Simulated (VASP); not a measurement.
# AlGa3N2 (P6/mmm) in VASP: notebook, part 2 of 2

VASP 6.6.1. The steps go on from the part before.

## Step 3: Single point, PBE

This run uses another cell than the first one, of 13.60 Å³/atom.

Input file INCAR:

```
PREC     = Accurate       # precision mode
ENCUT    = 600            # plane-wave cutoff, eV
EDIFF    = 1E-6           # SCF threshold, eV
ISMEAR   = 0              # smearing method
SIGMA    = 0.15           # smearing width, eV
LREAL    = F              # projectors in reciprocal space
LASPH    = T              # aspherical terms in the spheres
NELM     = 120            # most SCF steps
ALGO     = Normal         # electronic algorithm
ISIF     = 2              # what is computed and relaxed
LWAVE    = F              # write WAVECAR
LCHARG   = T              # write CHGCAR
GGA      = PE             # functional
LELF     = T              # ELF
LVHAR    = T            
NBANDS   = 35             # bands
GGA_COMPAT= F
```

Input file KPOINTS:

```
Automatic mesh
0
Gamma
  3 3 4
```

Input file POSCAR:

```
AlGa3N2
1.0
    5.7384574170      0.0000000000      0.0000000000
   -2.8692287085      4.9696499016      0.0000000000
    0.0000000000      0.0000000000      2.8623123375
Al Ga N
1 3 2
Direct
    0.0000000000      0.0000000000      0.0000000000
    0.5000000000      0.0000000000      0.5000000000
    0.5000000000      0.5000000000      0.5000000000
    0.0000000000      0.5000000000      0.5000000000
    0.3333333333      0.6666666667      0.0000000000
    0.6666666667      0.3333333333      0.0000000000
```

Potentials or basis: VASP PAW PBE potentials, release 64 (Al, Ga_d, N).

Launch:

```
$ cat potpaw_PBE.64/Al/POTCAR potpaw_PBE.64/Ga_d/POTCAR potpaw_PBE.64/N/POTCAR > POTCAR
$ mpirun -np 1 vasp_std > vasp.out
```

OUTCAR:

```text
PREC = Accurate
   ENCUT = 600
   EDIFF = 1E-6
   ISMEAR = 0
   LREAL = F
   LASPH = T
   NELM = 120
   ISIF = 2
   GGA = PE

 ion  position               nearest neighbor table
   1  0.000  0.000  0.000-
   2  0.500  0.000  0.500-   5 2.19   6 2.19   5 2.19   6 2.19   3 2.87   4 2.87   3 2.87   4 2.87

   3  0.500  0.500  0.500-   5 2.19   6 2.19   5 2.19   6 2.19   2 2.87   2 2.87   4 2.87   4 2.87

   4  0.000  0.500  0.500-   5 2.19   6 2.19   5 2.19   6 2.19   2 2.87   2 2.87   3 2.87   3 2.87

   5  0.333  0.667  0.000-   2 2.19   2 2.19   4 2.19   4 2.19   3 2.19   3 2.19
[... 533 lines left out ...]
  -------------------------------------------------------------------------------------
  Total        0.0388288      0.0388288     -0.2242208      0.0000000     -0.0000000      0.0000000
  in kB        0.7621260      0.7621260     -4.4009703      0.0000000     -0.0000000      0.0000000
  external PRESSURE =      -0.9589061 kB  Pullay stress =       0.0000000 kB

 VOLUME and BASIS-vectors are now :
 -----------------------------------------------------------------------------
  energy-cutoff  :      600.00
  volume of cell :       81.63
      direct lattice vectors                 reciprocal lattice vectors
     5.738457417  0.000000000  0.000000000     0.174262860  0.100610709  0.000000000
    -2.869228709  4.969649902  0.000000000     0.000000000  0.201221418  0.000000000
     0.000000000  0.000000000  2.862312338     0.000000000  0.000000000  0.349367882

 POSITION                                       TOTAL-FORCE (eV/Angst)
 -----------------------------------------------------------------------------------
      0.00000      0.00000      0.00000        -0.000000      0.000000      0.000000
      2.86923      0.00000      1.43116         0.000000      0.000000      0.000000
      1.43461      2.48482      1.43116        -0.000000      0.000000      0.000000
     -1.43461      2.48482      1.43116        -0.000000      0.000000      0.000000
     -0.00000      3.31310      0.00000        -0.000000      0.000000     -0.000000
      2.86923      1.65655      0.00000         0.000000      0.000000      0.000000
 -----------------------------------------------------------------------------------
    total drift:                               -0.000000      0.000000     -0.000000

  FREE ENERGIE OF THE ION-ELECTRON SYSTEM (eV)
  ---------------------------------------------------
  free  energy   TOTEN  =       -25.9087514884 eV

  energy  without entropy=      -25.8815201229  energy(sigma->0) =      -25.89513581
```

stdout:

```text
POSCAR found type information on POSCAR AlGaN
 POSCAR found :  3 types and       6 ions
 scaLAPACK will be used
 LDA part: xc-table for (Slater+PW92), standard interpolation
 POSCAR, INCAR and KPOINTS ok, starting setup
 FFT: planning ... GRIDC
 FFT: planning ... GRID_SOFT
 FFT: planning ... GRID
 WAVECAR not read
 entering main loop
```

It took 33 s on 1 thread of Intel Xeon 8481C, shared host; peak memory 0.23 GiB.

Results:

```yaml
Free_energy: -25.9088 eV
Pressure: -0.1 GPa
Band_gap_on_the_k_mesh: zero (bands 26 and 27 overlap by 1.91 eV)
```

Stress tensor (GPa, compression positive):
```
 0.08  0.00  0.00
 0.00  0.08  0.00
 0.00  0.00 -0.44
```

Levels at points of the mesh, in eV from the Fermi level:
```tsv
k point	band 23	band 24	band 25	band 26	band 27	band 28	band 29	band 30
(0.00, 0.00, 0.00)	-2.39	-1.10	-0.57	-0.57	-0.34	3.54	3.54	4.29
(0.00, 0.00, 0.50)	-2.42	-2.04	-1.56	-1.56	-1.43	-0.17	-0.17	3.25
```

Caveat: the k points lie up to 0.55 Å⁻¹ apart, too coarse for converged energies and pressures of a metal.

## Step 4: Single point, PBE

This run uses another cell than the first one, of 25.25 Å³/atom.

Input file INCAR:

```
SYSTEM = AlGa3N2
PREC = Accurate
ENCUT = 600
EDIFF = 1E-6
ISMEAR = 0
SIGMA = 0.15
LREAL = .False.
LASPH = .True.
NELM = 120
ALGO = Normal
ISIF = 2
LWAVE = .False.
LCHARG = .True.
GGA = PE
LELF = .True.
LVHAR = .True.
NBANDS = 35
GGA_COMPAT = .False.
```

Input file KPOINTS:

```
regular mesh
0
Gamma
  3 3 2
  0 0 0
```

Input file POSCAR:

```
AlGa3N2
1.0
    4.9980921303     -0.0000000031      0.0000000000
   -2.4990460624      4.3284747569      0.0000000000
    0.0000000000      0.0000000000      7.0040755231
Al Ga N
1 3 2
Direct
    0.0000000000      0.0000000000      0.3582046571
    0.0000000000      0.0000000000      0.8582055673
    0.3333333333      0.6666666667      0.8582188882
    0.6666666667      0.3333333333      0.8582188882
    0.0000000000      0.0000000000      0.1146598571
    0.0000000000      0.0000000000      0.6017513821
```

Launch:

```
$ cat potpaw_PBE.64/Al/POTCAR potpaw_PBE.64/Ga_d/POTCAR potpaw_PBE.64/N/POTCAR > POTCAR
$ mpirun -np 1 vasp_std > vasp.out
```

Run time: 54 s. Hardware: 1 thread of Intel Xeon (Emerald Rapids), shared host; peak memory 0.29 GiB.

Results (log left out):

| Item | Value |
| --- | --- |
| Free energy | -25.3509 eV |
| Pressure | 0.0 GPa |
| Largest force | 0.061 eV/Å |
| Band gap on the k mesh | zero (bands 26 and 27 overlap by 0.09 eV) |

Forces on the atoms (eV/Å):
```
Al   0.000  0.000  0.000
Ga   0.000  0.000 -0.001
Ga   0.000  0.000  0.000
Ga   0.000  0.000  0.000
N    0.000  0.000 -0.061
N    0.000  0.000  0.061
```

Stress tensor (GPa, compression positive):
```
 0.05  0.00  0.00
 0.00  0.05  0.00
 0.00  0.00 -0.09
```

Levels at points of the mesh, in eV from the Fermi level:
| k point | band 23 | band 24 | band 25 | band 26 | band 27 | band 28 | band 29 | band 30 |
| --- | --- | --- | --- | --- | --- | --- | --- | --- |
| (0.00, 0.00, 0.00) | -1.61 | -1.44 | -1.44 | -0.03 | -0.03 | 0.26 | 0.74 | 1.38 |
| (0.00, 0.00, 0.50) | -1.92 | -1.92 | -1.60 | -0.56 | -0.02 | -0.02 | 1.91 | 1.91 |

Caveat: the k points lie up to 0.48 Å⁻¹ apart; semilocal functionals underestimate gaps, and a narrow one can read as zero.

## Step 5: Overview

| cell | k mesh | gap on the mesh (eV) | pressure (GPa) |
| --- | --- | --- | --- |
| a = 6.383, b = 6.383, c = 3.682 Å, angles 90.0, 90.0, 120.0°, 6 atoms, atomic positions A | 3 × 3 × 3 | none | 0.2 |
| a = 5.738, b = 5.738, c = 2.862 Å, angles 90.0, 90.0, 120.0°, 6 atoms, atomic positions B | 3 × 3 × 4 | none | -0.1 |
| a = 4.998, b = 4.998, c = 7.004 Å, angles 90.0, 90.0, 120.0°, 6 atoms, atomic positions C | 3 × 3 × 2 | none | 0.0 |

Alike in all rows: task single point; level PBE; potentials or basis VASP PAW PBE potentials, release 64 (Al, Ga_d, N); no spin polarisation; cutoff (eV) 600; smearing gaussian 0.15 eV.

Caveats: all runs use coarse meshes; semilocal functionals underestimate gaps, and a narrow one can read as zero (at least some runs).

Total energies depend on the potentials used, so only differences within one code and one set of settings carry meaning.
